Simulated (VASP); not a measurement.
# LuSc (P6/mmm) in VASP: single point with PBE

Aim: the single point of LuSc with PBE.

All numbers are computed with VASP 6.6.1; they aren't measurements. Logs are shortened: lines on timing, memory, paths and dates and some standing lists are left out, and cuts for length are marked.

### 1 The cell of the first run

Symmetry: P6/mmm, No. 191, hexagonal system. The conventional cell has a = 3.244 Å, b = 3.244 Å, c = 6.207 Å, α = 90.00°, β = 90.00°, γ = 120.00°. Lu (site symmetry 6/mmm) has 2 Sc at 3.10 Å and 6 Lu at 3.24 Å within 4.1 Å. Sc (site symmetry 6/mmm) has 2 Lu at 3.10 Å and 6 Sc at 3.24 Å within 4.1 Å.

The cell was generated, and may not be a known phase.

### 2 Single point, PBE

The input, INCAR:

```
  ALGO = Normal
  EDIFF = 1E-6
  ENCUT = 600
  GGA = PE
  GGA_COMPAT = F
  ISIF = 2
  ISMEAR = 0
  LASPH = T
  LCHARG = F
  LREAL = F
  LWAVE = F
  NBANDS = 25
  NELM = 120
  PREC = Accurate
  SIGMA = 0.2
```

The input, KPOINTS:

```
k-points
0
Gamma
  8 8 3
```

The input, POSCAR:

```
LuSc
1.0
    3.2439218621      0.0000000000      0.0000000000
   -1.6219609310      2.8093187404      0.0000000000
    0.0000000000      0.0000000000      6.2065456675
Lu Sc
1 1
Direct
    0.0000000000      0.0000000000      0.0000000000
    0.0000000000      0.0000000000      0.5000000000
```

Potentials or basis: VASP PAW PBE potentials, release 64 (Lu, Sc_sv).

The run is started by

```console
> cat potpaw_PBE.64/Lu/POTCAR potpaw_PBE.64/Sc_sv/POTCAR > POTCAR
> mpirun -np 1 vasp_std > vasp.out
```

OUTCAR:

```text
EDIFF = 1E-6
   ENCUT = 600
   GGA = PE
   ISIF = 2
   ISMEAR = 0
   LASPH = T
   LREAL = F
   NELM = 120
   PREC = Accurate

 ion  position               nearest neighbor table
   1  0.000  0.000  0.000-   2 3.10   2 3.10
   2  0.000  0.000  0.500-   1 3.10   1 3.10

  LATTYP: Found a hexagonal cell.
 ALAT       =     3.2439218621
 C/A-ratio  =     1.9132845769

  Lattice vectors:

 A1 = (   3.2439218621,   0.0000000000,   0.0000000000)
 A2 = (  -1.6219609310,   2.8093187404,   0.0000000000)
 A3 = (   0.0000000000,   0.0000000000,   6.2065456675)

Analysis of symmetry for initial positions (statically):
=====================================================================
 Subroutine PRICEL returns:
 Original cell was already a primitive cell.

 Routine SETGRP: Setting up the symmetry group for a
 hexagonal supercell.

 Subroutine GETGRP returns: Found 24 space group operations
 (whereof 24 operations were pure point group operations)
 out of a pool of 24 trial point group operations.

The static configuration has the point symmetry D_6h.

Analysis of symmetry for dynamics (positions and initial velocities):
=====================================================================
 Subroutine PRICEL returns:
 Original cell was already a primitive cell.

 Routine SETGRP: Setting up the symmetry group for a
 hexagonal supercell.

 Subroutine GETGRP returns: Found 24 space group operations
 (whereof 24 operations were pure point group operations)
 out of a pool of 24 trial point group operations.

The dynamic configuration has the point symmetry D_6h.

 Subroutine INISYM returns: Found 24 space group operations
 (whereof 24 operations are pure point group operations),
 and found     1 'primitive' translations

----------------------------------------------------------------------------------------

                                     Primitive cell

  volume of cell :      56.5616

  direct lattice vectors                    reciprocal lattice vectors
     3.243921862  0.000000000  0.000000000     0.308268831  0.177979093  0.000000000
    -1.621960931  2.809318740  0.000000000     0.000000000  0.355958185  0.000000000
     0.000000000  0.000000000  6.206545668     0.000000000  0.000000000  0.161120219

  length of vectors
     3.243921862  3.243921862  6.206545668     0.355958185  0.355958185  0.161120219

  position of ions in fractional coordinates (direct lattice)
     0.000000000  0.000000000  0.000000000
     0.000000000  0.000000000  0.500000000

  ion indices of the primitive-cell ions
   primitive index   ion index
                 1           1
                 2           2

----------------------------------------------------------------------------------------

 KPOINTS: k-points

Automatic generation of k-mesh.
 Grid dimensions read from file:
 generate k-points for:    8    8    3

 Generating k-lattice:

  Cartesian coordinates                     Fractional coordinates (reciprocal lattice)
     0.038533604  0.022247387  0.000000000     0.125000000  0.000000000  0.000000000
     0.000000000  0.044494773  0.000000000     0.000000000  0.125000000  0.000000000
     0.000000000  0.000000000  0.053706740     0.000000000  0.000000000  0.333333333

  Length of vectors
     0.044494773  0.044494773  0.053706740

  Shift w.r.t. Gamma in fractional coordinates (k-lattice)
     0.000000000  0.000000000  0.000000000

 Subroutine IBZKPT returns following result:
 ===========================================

 Found     20 irreducible k-points:

 Following reciprocal coordinates:
            Coordinates               Weight
  0.000000  0.000000  0.000000      1.000000
  0.125000  0.000000  0.000000      6.000000
  0.250000  0.000000  0.000000      6.000000
  0.375000  0.000000  0.000000      6.000000
  0.500000  0.000000  0.000000      3.000000
  0.125000  0.125000  0.000000      6.000000
[... 12 lines left out ...]
  0.250000  0.250000  0.333333     12.000000
  0.375000  0.250000  0.333333     12.000000
   k-points           NKPTS =     20   k-points in BZ     NKDIM =     20   number of bands    NBANDS=     25
   number of dos      NEDOS =    301   number of ions     NIONS =      2
   total plane-waves  NPLWV =  39200
   dimension x,y,z NGX =    28 NGY =   28 NGZ =   50
   dimension x,y,z NGXF=    56 NGYF=   56 NGZF=  100
   ions per type =               1   1
   NGX,Y,Z   is equivalent  to a cutoff of  14.35, 14.35, 13.39 a.u.
   NGXF,Y,Z  is equivalent  to a cutoff of  28.70, 28.70, 26.79 a.u.
 SYSTEM =  unknown system
   PREC   = accura    normal or accurate (medium, high low for compatibility)
   ISTART =      0    job   : 0-new  1-cont  2-samecut
   ICHARG =      2    charge: 1-file 2-atom 10-const
   ISPIN  =      1    spin polarized calculation?
   LNONCOLLINEAR =      F non collinear calculations
   LSORBIT =      F    spin-orbit coupling
   LASPH  =      T    aspherical Exc in radial PAW
   ENCUT  =  600.0 eV  44.10 Ry    6.64 a.u.   6.48  6.48 12.40*2*pi/ulx,y,z
   NELM   =    120;   NELMIN=  2; NELMDL= -5     # of ELM steps
   EDIFF  = 0.1E-05   stopping-criterion for ELM
   LREAL  =      F    real-space projection
   EDIFFG = 0.1E-04   stopping-criterion for IOM
   NSW    =      0    number of steps for IOM
   IBRION =     -1    ionic relax: 0-MD 1-quasi-New 2-CG
   NFREE  =      0    steps in history (QN), initial steepest desc. (CG)
   ISIF   =      2    stress and relaxation
   ISYM   =      2    0-nonsym 1-usesym 2-fastsym
   POTIM  = 0.5000    time-step for ionic-motion
   TEBEG  =    0.0;   TEEND  =   0.0 temperature during run
   PSTRESS=    0.0 pullay stress
   NELECT =      36.0000    total number of electrons
   NUPDOWN=      -1.0000    fix difference up-down
   EMIN   =  10.00;   EMAX   =-10.00  energy-range for DOS
   EFERMI =   0.00;   METHOD = LEGACY
   ISMEAR =     0;   SIGMA  =   0.20  broadening in eV -4-tet -1-fermi 0-gaus
   EFERMI_NEDOS =   21; number of points for ismear=-14 and -15
   IALGO  =     38    algorithm
   IMIX   =      4    mixing-type and parameters
     AMIX     =   0.40;   BMIX     =  1.00
     AMIX_MAG =   1.60;   BMIX_MAG =  1.00
  volume/ion in A,a.u.               =      28.28       190.85
  Fermi-wavevector in a.u.,A,eV,Ry     =   1.408214  2.661138 26.981246  1.983066
  Thomas-Fermi vector in A             =   2.530394
   LORBIT       =      0    0 simple, 1 ext, 2 COOP (PROOUT), +10 PAW based schemes
   GGA     = PE    functional components
   LHFCALC =     F    Hartree Fock is set to
   AEXX    =    0.0000 exact exchange contribution
   IVDW    =     0    specifies the selected vdW correction
   LEPSILON=     F    determine dielectric tensor
   LRPA    =     F    only Hartree local field effects (RPA)
 non-spin polarized calculation
 Gauss-broadening in eV      SIGMA  =   0.20
  energy-cutoff  :      600.00
  volume of cell :       56.56
 maximum number of plane-waves:      1915
 NGX is ok and might be reduce to    28

 number of electron      35.9999997 magnetization

 Free energy of the ion-electron system (eV)
  ---------------------------------------------------
  ext. energy  EPLUGINS =         0.00000000
  ---------------------------------------------------
  free energy    TOTEN  =        -9.85688523 eV

  energy without entropy =       -9.76006209  energy(sigma->0) =       -9.80847366

 E-fermi :   2.6102     XC(G=0): -10.0504

 val. band max:        2.5749948381   @ k =   0.3750   0.2500   0.3333
 cond. band min:       2.6187826284   @ k =   0.2500   0.1250   0.0000
 fundamental gap:      0.0437877903
 Fermi energy:         2.6101980668

 k-point     1 :       0.0000    0.0000    0.0000
  band No.  band energies     occupation
      1     -53.7058      2.00000
      2     -47.1486      2.00000
      3     -25.9250      2.00000
      4     -25.5571      2.00000
      5     -25.5571      2.00000
      6     -24.4363      2.00000
[... 17 lines left out ...]
     24       5.3912      0.00000
     25       5.3912      0.00000

 k-point     2 :       0.1250    0.0000    0.0000
  band No.  band energies     occupation
      1     -53.6992      2.00000
      2     -47.1425      2.00000
      3     -25.9175      2.00000
      4     -25.6035      2.00000
      5     -25.5678      2.00000
      6     -24.4228      2.00000
[... 17 lines left out ...]
     24       5.3995      0.00000
     25       5.8359      0.00000

 k-point     3 :       0.2500    0.0000    0.0000
  band No.  band energies     occupation
      1     -53.6834      2.00000
      2     -47.1278      2.00000
      3     -25.8995      2.00000
      4     -25.7140      2.00000
      5     -25.5937      2.00000
      6     -24.3899      2.00000
[... 17 lines left out ...]
     24       5.6376      0.00000
     25       7.1184      0.00000

 k-point     4 :       0.3750    0.0000    0.0000
  band No.  band energies     occupation
      1     -53.6674      2.00000
      2     -47.1131      2.00000
      3     -25.8816      2.00000
      4     -25.8227      2.00000
      5     -25.6194      2.00000
      6     -24.5834      2.00000
[... 17 lines left out ...]
     24       5.9342      0.00000
     25       6.9170      0.00000
[... 365 lines left out ...]
 k-point    18 :       0.3750    0.1250    0.3333
  band No.  band energies     occupation
      1     -53.6608      2.00000
      2     -47.1071      2.00000
      3     -25.8509      2.00000
      4     -25.8423      2.00000
      5     -25.6550      2.00000
      6     -24.6260      2.00000
[... 17 lines left out ...]
     24       5.5740      0.00000
     25       6.3777      0.00000

 k-point    19 :       0.2500    0.2500    0.3333
  band No.  band energies     occupation
      1     -53.6608      2.00000
      2     -47.1071      2.00000
      3     -25.8509      2.00000
      4     -25.8083      2.00000
      5     -25.6899      2.00000
      6     -24.5537      2.00000
[... 17 lines left out ...]
     24       5.6814      0.00000
     25       5.8636      0.00000

 k-point    20 :       0.3750    0.2500    0.3333
  band No.  band energies     occupation
      1     -53.6562      2.00000
      2     -47.1028      2.00000
      3     -25.8460      2.00000
      4     -25.8106      2.00000
      5     -25.7271      2.00000
      6     -24.5583      2.00000
[... 17 lines left out ...]
     24       5.3669      0.00000
     25       5.6661      0.00000

------------------------ aborting loop because EDIFF is reached ----------------------------------------

  FORCE on cell =-STRESS in cart. coord.  units (eV):
  Direction    XX          YY          ZZ          XY          YZ          ZX
  --------------------------------------------------------------------------------------
  -------------------------------------------------------------------------------------
  Total       -0.0422493     -0.0422493     -0.1199956     -0.0000000      0.0000000      0.0000000
  in kB       -1.1967641     -1.1967641     -3.3990265     -0.0000000      0.0000000      0.0000000
  external PRESSURE =      -1.9308516 kB  Pullay stress =       0.0000000 kB

 VOLUME and BASIS-vectors are now :
 -----------------------------------------------------------------------------
  energy-cutoff  :      600.00
  volume of cell :       56.56
      direct lattice vectors                 reciprocal lattice vectors
     3.243921862  0.000000000  0.000000000     0.308268831  0.177979093  0.000000000
    -1.621960931  2.809318740  0.000000000     0.000000000  0.355958185  0.000000000
     0.000000000  0.000000000  6.206545668     0.000000000  0.000000000  0.161120219

 POSITION                                       TOTAL-FORCE (eV/Angst)
 -----------------------------------------------------------------------------------
      0.00000      0.00000      0.00000         0.000000      0.000000      0.000000
      0.00000      0.00000      3.10327        -0.000000      0.000000      0.000000
 -----------------------------------------------------------------------------------
    total drift:                               -0.000000     -0.000000      0.000000

  FREE ENERGIE OF THE ION-ELECTRON SYSTEM (eV)
  ---------------------------------------------------
  free  energy   TOTEN  =        -9.8568852331 eV

  energy  without entropy=       -9.7600620869  energy(sigma->0) =       -9.80847366
```

It took 28 s on 1 thread of Intel Xeon 8481C, shared host; peak memory 0.22 GiB.

Results:

- Free energy: -9.8569 eV
- Pressure: -0.2 GPa
- Band gap on the k mesh: zero (bands 18 and 19 overlap by 0.69 eV)

Stress tensor (GPa, compression positive):
```
-0.12  0.00  0.00
 0.00 -0.12  0.00
 0.00  0.00 -0.34
```

Caveat: spin-orbit coupling is left out, which moves the levels of the heavy elements.

The gap in the log of VASP goes by the Fermi energy; the results here count the filled bands.